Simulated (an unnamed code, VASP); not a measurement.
One calculation of MgO, two programs

The input INCAR:

```
PREC = Accurate ; ENCUT = 520
EDIFF = 1E-7 ; ISMEAR = 0
SIGMA = 0.05 ; LREAL = F
LASPH = T ; NELM = 80
ALGO = Normal ; ISIF = 2
LWAVE = F ; LCHARG = F
NBANDS = 36
```

Contents of KPOINTS:

```
Automatic mesh
0
Gamma
  8 8 2
```

POSCAR

```
MgO
1.0
   -3.4517839558      0.0000000000      0.0000000000
   -1.7258919779     -2.9893325941      0.0000000000
   -2.6847208545     -1.9928883961     12.4189476803
Mg O
6 6
Direct
    0.6296222222      0.6111000000      0.0833500000
    0.4814740741      0.3888777778      0.4166833333
    0.3333259259      0.1666555556      0.7500166667
   -0.0740814815     -0.2777888889      0.9166833333
    0.2222148148      0.1666555556      0.2500166667
    0.0740666667     -0.0555666667      0.5833500000
    0.2592518519      0.0555444444      0.9166833333
    0.5555481481      0.4999888889      0.2500166667
    0.4074000000      0.2777666667      0.5833500000
    0.2962888889      0.2777666667      0.0833500000
    0.1481407407      0.0555444444      0.4166833333
   -0.0000074074     -0.1666777778      0.7500166667
```

Input for the unnamed code:

```yaml
crystal:
  lattice:
    - [-3.4517839558, 0.0, 0.0]
    - [-1.7258919779, -2.9893325941, 0.0]
    - [-2.6847208545, -1.9928883961, 12.4189476803]
  atoms:
    - { symbol: Mg, position: [0.6296222222, 0.6111, 0.08335] }
    - { symbol: Mg, position: [0.4814740741, 0.3888777778, 0.4166833333] }
    - { symbol: Mg, position: [0.3333259259, 0.1666555556, 0.7500166667] }
    - { symbol: Mg, position: [-0.0740814815, -0.2777888889, 0.9166833333] }
    - { symbol: Mg, position: [0.2222148148, 0.1666555556, 0.2500166667] }
    - { symbol: Mg, position: [0.0740666667, -0.0555666667, 0.58335] }
    - { symbol: O, position: [0.2592518519, 0.0555444444, 0.9166833333] }
    - { symbol: O, position: [0.5555481481, 0.4999888889, 0.2500166667] }
    - { symbol: O, position: [0.4074, 0.2777666667, 0.58335] }
    - { symbol: O, position: [0.2962888889, 0.2777666667, 0.08335] }
    - { symbol: O, position: [0.1481407407, 0.0555444444, 0.4166833333] }
    - { symbol: O, position: [-7.4074e-06, -0.1666777778, 0.7500166667] }
basis:
  ecutwfc: 520.0
kpoints:
  mp_grid: { grid: [8, 8, 2] }
hamiltonian:
  xc: lda
  pseudopotentials: { kind: paw, paw: { folder: soft_1 } }
scf:
  occupations: { method: gaussian, width: 0.05 }
output:
  forces: true
  stress: true
  eigenvalues: true
```

Alike in both runs: task single point; functional LDA; k mesh 8 × 8 × 2; occupations gaussian, width 0.05 eV; no spin polarisation.

|  | VASP | unnamed code |
| --- | --- | --- |
| version | VASP 6.6.1 | unnamed code |
| potentials or method | VASP PAW LDA potentials, release 64 (Mg, O), cutoff 520 eV | scalar-relativistic, plane waves, PAW |
| valence electrons in the cell | 48 | 96 |

The unnamed code gave:

| Quantity | Value |
| --- | --- |
| gap on the k mesh at the Fermi level (eV) | 2.84 |
| least direct gap on the mesh (eV) | 2.84 |
| pressure (GPa) | 0.5 |
| traceless stress, the component that is largest in VASP (GPa) | 8.48 |
| rms of the force components (eV/Å) | 0.846 |

Estimate VASP's values.

gap on the k mesh at the Fermi level (eV): 2.83; least direct gap on the mesh (eV): 2.83; pressure (GPa): -1.2; traceless stress, the component that is largest in VASP (GPa): 8.67; rms of the force components (eV/Å): 0.872.

LDA's correlation is that of Perdew and Zunger in VASP and of Perdew and Wang (1992) in the unnamed code. Atom by atom the forces differ by 0.027 eV/Å (rms over components). VASP's potentials hold 48 valence electrons a cell and the unnamed code's 96, so a difference there can come from the potentials and not from the codes.

Run times:

|  | unnamed code | VASP |
| --- | --- | --- |
| wall time | 36 s | not given |
| run on | 2 threads | 1 core |
| processor | Intel Xeon at 2.5 GHz (Skylake/Cascade Lake) | Intel Xeon 6975P-C (Granite Rapids) |
| launch command | `dft run input.yaml --threads 2 --pin off --max-ram 4096MiB --backend cpu --events-out ev --progress --plain --runs-dir out` | `mpirun -np 1 vasp_std > vasp.out` |

Each run was timed once on a shared host, so it is rough. A time includes anything else that the run computed. The unnamed code was a development build. These times show the scale of the cost.
